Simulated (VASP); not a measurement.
Here is a VASP 6.6.1 calculation.

Contents of INCAR:

```
SYSTEM = BP
ALGO     = Normal         ! electronic algorithm
DIPOL    = 0.5 0.5 0.646
EDIFF    = 1E-6           ! SCF threshold, eV
ENCUT    = 420            ! plane-wave cutoff, eV
GGA      = PE             ! functional
GGA_COMPAT= .FALSE.      
IDIPOL   = 3            
ISIF     = 2              ! what is computed and relaxed
ISMEAR   = 0              ! smearing method
IVDW     = 12             ! dispersion correction
LASPH    = .TRUE.         ! aspherical terms in the spheres
LCHARG   = .FALSE.        ! write CHGCAR
LDIPOL   = .TRUE.       
LREAL    = .FALSE.        ! projectors in reciprocal space
LWAVE    = .FALSE.        ! write WAVECAR
NBANDS   = 11             ! bands
NELM     = 120            ! most SCF steps
NELMDL   = -8           
PREC     = Accurate       ! precision mode
SIGMA    = 0.04           ! smearing width, eV
```

KPOINTS

```
k-points
0
G
  12 12 1
  0 0 0
```

POSCAR

```
BP
1.0
    3.2056406518      0.0000000000      0.0000000000
   -1.6028203259      2.7761662399      0.0000000000
    0.0000000000      0.0000000000     21.3200000000
B P
1 1
Direct
    0.3333333333      0.6666666667      0.6469622630
    0.0000000000      0.0000000000      0.6456382698
```

Potentials or basis: VASP PAW PBE potentials, release 64 (B, P).

Run with:

```sh
$ cat potpaw_PBE.64/B/POTCAR potpaw_PBE.64/P/POTCAR > POTCAR
$ mpirun -np 1 vasp_std > vasp.out
```

**Question.** What does it give for the band gap on the k mesh?

**Answer.** 0.90 eV.

**Question.** What does it give for the dispersion energy per atom?

**Answer.** -0.129 eV.

**Question.** Estimate the largest force.

**Answer.** 0.074 eV/Å.

Forces on the atoms (eV/Å):
```
B    0.000  0.000 -0.074
P    0.000  0.000  0.074
```

Run time: the PBE+D3(BJ) single point behind this (2 atoms in its input) took 44 s (wall time) on one MPI rank of Intel Xeon 8481C. The host was shared with other jobs.
